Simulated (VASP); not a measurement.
# Lu3HgH4 (R3m) in VASP: single point with PBE

Aim: the single point of Lu3HgH4 with PBE.

Program: VASP 6.6.1. These are calculated values, not measurements. Logs are shortened: lines on timing, memory, paths and dates and some standing lists are left out, and cuts for length are marked.

### Step 1. The cell of the first run

It takes space group R3m (No. 160, trigonal). The conventional cell has a = 6.932 Å, b = 6.932 Å, c = 9.042 Å, α = 90.00°, β = 90.00°, γ = 120.00°. Lu (site symmetry m) has 4 H at 2.05 to 2.08 Å within 2.7 Å. Hg (site symmetry 3m) has 13 H at 2.98 to 4.00 Å and 12 Lu at 3.08 to 4.22 Å within 4.3 Å. Within 2.8 Å of H (site symmetry m) lie 3 Lu at 2.05 Å and 4 H at 2.38 to 2.74 Å. Within 2.8 Å of H (site symmetry 3m) lie 3 Lu at 2.08 Å and 6 H at 2.38 to 2.74 Å.

The cell was generated, and may not be a known phase.

### Step 2. Single point, PBE

The input, INCAR:

```
  PREC = Accurate
  ENCUT = 600
  EDIFF = 1E-6
  ISMEAR = 0
  SIGMA = 0.2
  LREAL = False
  LASPH = True
  NELM = 120
  ALGO = Normal
  ISIF = 2
  LWAVE = False
  LCHARG = False
  GGA = PE
  NBANDS = 56
  GGA_COMPAT = False
```

The input, KPOINTS:

```
regular mesh
0
Gamma
  3 3 3
```

The input, POSCAR:

```
Lu3HgH4
1.0
    3.4661712361      2.0011948975      3.0139683360
   -3.4661712361      2.0011948975      3.0139683360
    0.0000000000     -4.0023897912      3.0139683385
Lu Hg H
3 1 4
Direct
    0.3647317711      0.8478930261      0.3647317711
    0.3647317711      0.3647317711      0.8478930261
    0.8478930261      0.3647317711      0.3647317711
    0.9407324831      0.9407324831      0.9407324831
    0.5389253882      0.1552694102      0.5389253882
    0.5389253882      0.5389253882      0.1552694102
    0.1552694102      0.5389253882      0.5389253882
    0.6116391420      0.6116391420      0.6116391420
```

Potentials or basis: VASP PAW PBE potentials, release 64 (Lu, Hg, H).

On the command line:

```bash
$ cat potpaw_PBE.64/Lu/POTCAR potpaw_PBE.64/Hg/POTCAR potpaw_PBE.64/H/POTCAR > POTCAR
$ mpirun -np 1 vasp_std > vasp.out
```

OUTCAR:

```text
PREC = Accurate
   ENCUT = 600
   EDIFF = 1E-6
   ISMEAR = 0
   LREAL = False
   LASPH = True
   NELM = 120
   ISIF = 2
   GGA = PE

 ion  position               nearest neighbor table
   1  0.365  0.848  0.365-   5 2.05   6 2.05   7 2.05   8 2.08   4 3.08   3 3.35   2 3.35   4 3.54
                             4 3.54   3 3.58   2 3.58   2 3.62   2 3.62   3 3.62   3 3.62
   2  0.365  0.365  0.848-   6 2.05   5 2.05   7 2.05   8 2.08   4 3.08   3 3.35   1 3.35   4 3.54
                             4 3.54   1 3.58   3 3.58   1 3.62   3 3.62   3 3.62   1 3.62
   3  0.848  0.365  0.365-   7 2.05   6 2.05   5 2.05   8 2.08   4 3.08   1 3.35   2 3.35   4 3.54
                             4 3.54   1 3.58   2 3.58   2 3.62   2 3.62   1 3.62   1 3.62
   4  0.941  0.941  0.941-   1 3.08   3 3.08   2 3.08   2 3.54   2 3.54   1 3.54   3 3.54   1 3.54
                             3 3.54
   5  0.539  0.155  0.539-   1 2.05   2 2.05   3 2.05
   6  0.539  0.539  0.155-   2 2.05   1 2.05   3 2.05
   7  0.155  0.539  0.539-   3 2.05   2 2.05   1 2.05
   8  0.612  0.612  0.612-   1 2.08   3 2.08   2 2.08

  LATTYP: Found a trigonal (rhomboedric) cell.
 ALAT       =     5.0103023049
 COS(alpha) =     0.0428011624

  Lattice vectors:

 A1 = (   3.4661712361,   2.0011948975,   3.0139683360)
 A2 = (  -3.4661712361,   2.0011948975,   3.0139683360)
 A3 = (   0.0000000000,  -4.0023897912,   3.0139683385)

Analysis of symmetry for initial positions (statically):
=====================================================================
 Subroutine PRICEL returns:
 Original cell was already a primitive cell.

 Routine SETGRP: Setting up the symmetry group for a
 trigonal (rhombohedral) supercell.

 Subroutine GETGRP returns: Found  6 space group operations
 (whereof  6 operations were pure point group operations)
 out of a pool of 12 trial point group operations.

The static configuration has the point symmetry C_3v.

Analysis of symmetry for dynamics (positions and initial velocities):
=====================================================================
 Subroutine PRICEL returns:
 Original cell was already a primitive cell.

 Routine SETGRP: Setting up the symmetry group for a
 trigonal (rhombohedral) supercell.

 Subroutine GETGRP returns: Found  6 space group operations
 (whereof  6 operations were pure point group operations)
 out of a pool of 12 trial point group operations.

The dynamic configuration has the point symmetry C_3v.

 Subroutine INISYM returns: Found  6 space group operations
 (whereof  6 operations are pure point group operations),
 and found     1 'primitive' translations

----------------------------------------------------------------------------------------

                                     Primitive cell

  volume of cell :     125.4381

  direct lattice vectors                    reciprocal lattice vectors
     3.466171236  2.001194898  3.013968336     0.144251385  0.083283576  0.110596163
    -3.466171236  2.001194898  3.013968336    -0.144251385  0.083283576  0.110596163
     0.000000000 -4.002389791  3.013968338     0.000000000 -0.166567151  0.110596163

  length of vectors
     5.010302305  5.010302305  5.010302305     0.199940309  0.199940309  0.199940309

  position of ions in fractional coordinates (direct lattice)
     0.364731771  0.847893026  0.364731771
     0.364731771  0.364731771  0.847893026
     0.847893026  0.364731771  0.364731771
     0.940732483  0.940732483  0.940732483
     0.538925388  0.155269410  0.538925388
     0.538925388  0.538925388  0.155269410
     0.155269410  0.538925388  0.538925388
     0.611639142  0.611639142  0.611639142

  ion indices of the primitive-cell ions
   primitive index   ion index
                 1           1
                 2           2
                 3           3
                 4           4
                 5           5
                 6           6
                 7           7
                 8           8

----------------------------------------------------------------------------------------

 KPOINTS: regular mesh

Automatic generation of k-mesh.
 Grid dimensions read from file:
 generate k-points for:    3    3    3

 Generating k-lattice:

  Cartesian coordinates                     Fractional coordinates (reciprocal lattice)
     0.048083795  0.027761192  0.036865388     0.333333333  0.000000000 -0.000000000
    -0.048083795  0.027761192  0.036865388     0.000000000  0.333333333 -0.000000000
     0.000000000 -0.055522384  0.036865388     0.000000000  0.000000000  0.333333333

  Length of vectors
     0.066646770  0.066646770  0.066646770

  Shift w.r.t. Gamma in fractional coordinates (k-lattice)
     0.000000000  0.000000000  0.000000000

 Subroutine IBZKPT returns following result:
 ===========================================

 Found      6 irreducible k-points:

 Following reciprocal coordinates:
            Coordinates               Weight
  0.000000  0.000000  0.000000      1.000000
  0.333333  0.000000  0.000000      6.000000
  0.333333  0.333333  0.000000      6.000000
 -0.333333  0.333333  0.000000      6.000000
  0.333333  0.333333  0.333333      2.000000
 -0.333333  0.333333  0.333333      6.000000
   k-points           NKPTS =      6   k-points in BZ     NKDIM =      6   number of bands    NBANDS=     56
   number of dos      NEDOS =    301   number of ions     NIONS =      8
   total plane-waves  NPLWV =  64000
   dimension x,y,z NGX =    40 NGY =   40 NGZ =   40
   dimension x,y,z NGXF=    80 NGYF=   80 NGZF=   80
   ions per type =               3   1   4
   NGX,Y,Z   is equivalent  to a cutoff of  13.27, 13.27, 13.27 a.u.
   NGXF,Y,Z  is equivalent  to a cutoff of  26.54, 26.54, 26.54 a.u.
 SYSTEM =  unknown system
   PREC   = accura    normal or accurate (medium, high low for compatibility)
   ISTART =      0    job   : 0-new  1-cont  2-samecut
   ICHARG =      2    charge: 1-file 2-atom 10-const
   ISPIN  =      1    spin polarized calculation?
   LNONCOLLINEAR =      F non collinear calculations
   LSORBIT =      F    spin-orbit coupling
   LASPH  =      T    aspherical Exc in radial PAW
   ENCUT  =  600.0 eV  44.10 Ry    6.64 a.u.  10.01 10.01 10.01*2*pi/ulx,y,z
   NELM   =    120;   NELMIN=  2; NELMDL= -5     # of ELM steps
   EDIFF  = 0.1E-05   stopping-criterion for ELM
   LREAL  =      F    real-space projection
   EDIFFG = 0.1E-04   stopping-criterion for IOM
   NSW    =      0    number of steps for IOM
   IBRION =     -1    ionic relax: 0-MD 1-quasi-New 2-CG
   NFREE  =      0    steps in history (QN), initial steepest desc. (CG)
   ISIF   =      2    stress and relaxation
   ISYM   =      2    0-nonsym 1-usesym 2-fastsym
   POTIM  = 0.5000    time-step for ionic-motion
   TEBEG  =    0.0;   TEEND  =   0.0 temperature during run
   PSTRESS=    0.0 pullay stress
   NELECT =      91.0000    total number of electrons
   NUPDOWN=      -1.0000    fix difference up-down
   EMIN   =  10.00;   EMAX   =-10.00  energy-range for DOS
   EFERMI =   0.00;   METHOD = LEGACY
   ISMEAR =     0;   SIGMA  =   0.20  broadening in eV -4-tet -1-fermi 0-gaus
   EFERMI_NEDOS =   21; number of points for ismear=-14 and -15
   IALGO  =     38    algorithm
   IMIX   =      4    mixing-type and parameters
     AMIX     =   0.40;   BMIX     =  1.00
     AMIX_MAG =   1.60;   BMIX_MAG =  1.00
  volume/ion in A,a.u.               =      15.68       105.81
  Fermi-wavevector in a.u.,A,eV,Ry     =   1.470998  2.779784 29.440778  2.163836
  Thomas-Fermi vector in A             =   2.586187
   LORBIT       =      0    0 simple, 1 ext, 2 COOP (PROOUT), +10 PAW based schemes
   GGA     = PE    functional components
   LHFCALC =     F    Hartree Fock is set to
   AEXX    =    0.0000 exact exchange contribution
   IVDW    =     0    specifies the selected vdW correction
   LEPSILON=     F    determine dielectric tensor
   LRPA    =     F    only Hartree local field effects (RPA)
 non-spin polarized calculation
 Gauss-broadening in eV      SIGMA  =   0.20
  energy-cutoff  :      600.00
  volume of cell :      125.44
 maximum number of plane-waves:      4201
   NGX = 19   NGY = 19   NGZ = 19

 number of electron      90.9999985 magnetization

 Free energy of the ion-electron system (eV)
  ---------------------------------------------------
  ext. energy  EPLUGINS =         0.00000000
  ---------------------------------------------------
  free energy    TOTEN  =       -30.23827547 eV

  energy without entropy =      -30.18604632  energy(sigma->0) =      -30.21216090

 E-fermi :   2.0581     XC(G=0): -10.4806

 val. band max:        1.9810510108   @ k =   0.3333   0.0000   0.0000
 cond. band min:       2.1967952438   @ k =   0.3333   0.0000   0.0000
 fundamental gap:      0.2157442330
 Fermi energy:         2.0580797286

 k-point     1 :       0.0000    0.0000    0.0000
  band No.  band energies     occupation
      1     -54.2120      2.00000
      2     -54.1869      2.00000
      3     -54.1869      2.00000
      4     -25.1291      2.00000
      5     -25.0352      2.00000
      6     -25.0352      2.00000
[... 48 lines left out ...]
     55       7.5520      0.00000
     56       7.5850      0.00000

 k-point     2 :       0.3333    0.0000    0.0000
  band No.  band energies     occupation
      1     -54.2074      2.00000
      2     -54.1915      2.00000
      3     -54.1869      2.00000
      4     -25.0823      2.00000
      5     -24.9961      2.00000
      6     -24.9883      2.00000
[... 48 lines left out ...]
     55       7.0194      0.00000
     56       7.1642      0.00000

 k-point     3 :       0.3333    0.3333    0.0000
  band No.  band energies     occupation
      1     -54.2044      2.00000
      2     -54.1911      2.00000
      3     -54.1902      2.00000
      4     -25.0931      2.00000
      5     -24.9929      2.00000
      6     -24.9502      2.00000
[... 48 lines left out ...]
     55       6.1611      0.00000
     56       6.4667      0.00000

 k-point     4 :      -0.3333    0.3333    0.0000
  band No.  band energies     occupation
      1     -54.2031      2.00000
      2     -54.1934      2.00000
      3     -54.1892      2.00000
      4     -25.0520      2.00000
      5     -25.0086      2.00000
      6     -24.9784      2.00000
[... 48 lines left out ...]
     55       6.3041      0.00000
     56       6.5362      0.00000

 k-point     5 :       0.3333    0.3333    0.3333
  band No.  band energies     occupation
      1     -54.2035      2.00000
      2     -54.1911      2.00000
      3     -54.1911      2.00000
      4     -25.1568      2.00000
      5     -24.9980      2.00000
      6     -24.9980      2.00000
[... 48 lines left out ...]
     55       5.9689      0.00000
     56       7.1114      0.00000

 k-point     6 :      -0.3333    0.3333    0.3333
  band No.  band energies     occupation
      1     -54.2011      2.00000
      2     -54.1935      2.00000
      3     -54.1911      2.00000
      4     -25.1194      2.00000
      5     -25.0246      2.00000
      6     -24.9855      2.00000
[... 48 lines left out ...]
     55       6.1164      0.00000
     56       7.1175      0.00000

------------------------ aborting loop because EDIFF is reached ----------------------------------------

  FORCE on cell =-STRESS in cart. coord.  units (eV):
  Direction    XX          YY          ZZ          XY          YZ          ZX
  --------------------------------------------------------------------------------------
  -------------------------------------------------------------------------------------
  Total        0.4670588      0.4670588      0.2873244      0.0000000     -0.0000000      0.0000000
  in kB        5.9655815      5.9655815      3.6698961      0.0000000     -0.0000000      0.0000000
  external PRESSURE =       5.2003530 kB  Pullay stress =       0.0000000 kB

 VOLUME and BASIS-vectors are now :
 -----------------------------------------------------------------------------
  energy-cutoff  :      600.00
  volume of cell :      125.44
      direct lattice vectors                 reciprocal lattice vectors
     3.466171236  2.001194898  3.013968336     0.144251385  0.083283576  0.110596163
    -3.466171236  2.001194898  3.013968336    -0.144251385  0.083283576  0.110596163
     0.000000000 -4.002389791  3.013968338     0.000000000 -0.166567151  0.110596163

 POSITION                                       TOTAL-FORCE (eV/Angst)
 -----------------------------------------------------------------------------------
     -1.67472      0.96690      4.75410        -0.024912      0.014383     -0.053542
      0.00000     -1.93380      4.75410        -0.000000     -0.028765     -0.053542
      1.67472      0.96690      4.75410         0.024912      0.014383     -0.053542
      0.00000      0.00000      8.50601        -0.000000     -0.000000     -0.025594
      1.32982     -0.76777      3.71659        -0.006689      0.003862      0.041547
      0.00000      1.53554      3.71659        -0.000000     -0.007724      0.041547
     -1.32982     -0.76777      3.71659         0.006689      0.003862      0.041547
      0.00000      0.00000      5.53038        -0.000000      0.000000      0.061579
 -----------------------------------------------------------------------------------
    total drift:                               -0.000000      0.000000      0.001732

  FREE ENERGIE OF THE ION-ELECTRON SYSTEM (eV)
  ---------------------------------------------------
  free  energy   TOTEN  =       -30.2382754679 eV

  energy  without entropy=      -30.1860463233  energy(sigma->0) =      -30.21216090
```

It took 74 s on 1 thread of Intel Xeon 8481C, shared host; peak memory 0.27 GiB.

Results:

```
Free energy            : -30.2383 eV
Pressure               : 0.5 GPa
Largest force          : 0.062 eV/Å
Band gap on the k mesh : zero (an odd number of electrons rules out a gap without spin polarisation)
```

Forces in eV/Å, atoms in the order of the input:
```
Lu  -0.025  0.014 -0.054
Lu   0.000 -0.029 -0.054
Lu   0.025  0.014 -0.054
Hg   0.000  0.000 -0.026
H   -0.007  0.004  0.042
H    0.000 -0.008  0.042
H    0.007  0.004  0.042
H    0.000  0.000  0.062
```

Stress tensor (GPa, compression positive):
```
0.60 0.00 0.00
0.00 0.60 0.00
0.00 0.00 0.37
```

Caveat: the k points lie up to 0.42 Å⁻¹ apart, too coarse for converged energies and pressures of a metal; spin-orbit coupling is left out, which moves the levels of the heavy elements; an odd number of electrons without spin polarisation forces a metal; a magnetic or distorted state may lie lower.

The gap in the log of VASP goes by the Fermi energy; the results here count the filled bands.